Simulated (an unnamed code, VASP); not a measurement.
## Two plane-wave programs on MnAs

The input INCAR:

```
SYSTEM = MnAs
  PREC = Accurate
  ENCUT = 520
  EDIFF = 1E-6
  ISMEAR = 0
  SIGMA = 0.05
  LREAL = .FALSE.
  LASPH = .TRUE.
  NELM = 150
  ALGO = Normal
  ISIF = 2
  LWAVE = .FALSE.
  LCHARG = .TRUE.
  ISPIN = 2
  MAGMOM = 4.07 0
  LORBIT = 11
  LMAXMIX = 4
  GGA = PE
  LELF = .TRUE.
  LVHAR = .TRUE.
  NBANDS = 20
```

File KPOINTS:

```
regular mesh
0
G
  12 12 12
  0 0 0
```

The input POSCAR:

```
MnAs
1.0
    0.0000000000      2.8945029552      2.8945029552
    2.8945029552      0.0000000000      2.8945029552
    2.8945029552      2.8945029552      0.0000000000
Mn As
1 1
Direct
    0.0000000000      0.0000000000      0.0000000000
    0.2500000000      0.2500000000      0.2500000000
```

Input for the unnamed code:

```yaml
crystal:
  lattice:
    - [0.0, 2.8945029552, 2.8945029552]
    - [2.8945029552, 0.0, 2.8945029552]
    - [2.8945029552, 2.8945029552, 0.0]
  atoms:
    - { symbol: Mn, position: [0.0, 0.0, 0.0], spin: 4.07 }
    - { symbol: As, position: [0.25, 0.25, 0.25] }
basis:
  ecutwfc: 420
  ecutrho_ratio: 4
kpoints:
  mp_grid: { grid: [12, 12, 12] }
hamiltonian:
  xc: pbe
scf:
  occupations: { method: gaussian, width: 0.05 }
output:
  forces: true
  stress: true
  eigenvalues: true
  populations: true
magnetization:
  spin_polarized: true
```

Alike in both runs: task single point; functional PBE; k mesh 12 × 12 × 12; occupations gaussian, width 0.05 eV; collinear spin.

```csv
,VASP,unnamed code
version,VASP 6.6.1,unnamed code
potentials or method,"VASP PAW PBE potentials, release 64 (Mn_pv, As)","scalar-relativistic, plane waves, PAW"
plane-wave cutoff (eV),520,420
valence electrons in the cell,18,30
```

|  | VASP | unnamed code | unnamed code less VASP |
| --- | --- | --- | --- |
| gap on the k mesh at the Fermi level (eV) | none | none | - |
| pressure (GPa) | -2.1 | -2.2 | -0.09 |
| net moment per atom (μB) | 2.00 | 2.00 | +0.001 |
| size of the moment on the site where the two differ most (μB) | 3.87 | 3.77 | -0.100 |

Site moments also hang on the region over which each program counts them. A gap of «none» marks a metal or a gap that the smearing closes. VASP's potentials hold 18 valence electrons a cell and the unnamed code's 30, so a difference there can come from the potentials and not from the codes.

Run times:

|  | unnamed code | VASP |
| --- | --- | --- |
| wall time | 13 s | not given |
| run on | 2 threads | 1 core |
| processor | Arm Neoverse V1 | Intel Xeon Platinum 8488C (Sapphire Rapids) |
| launch command | `dft run input.yaml --threads 2 --pin off --max-ram 2662MiB --backend cpu --events-out ev --progress --plain --runs-dir out` | `mpirun -np 1 vasp_std > vasp.out` |

Each time is that of a single run on a shared host, so it is rough. A time includes anything else that the run computed. The unnamed code was a development build.
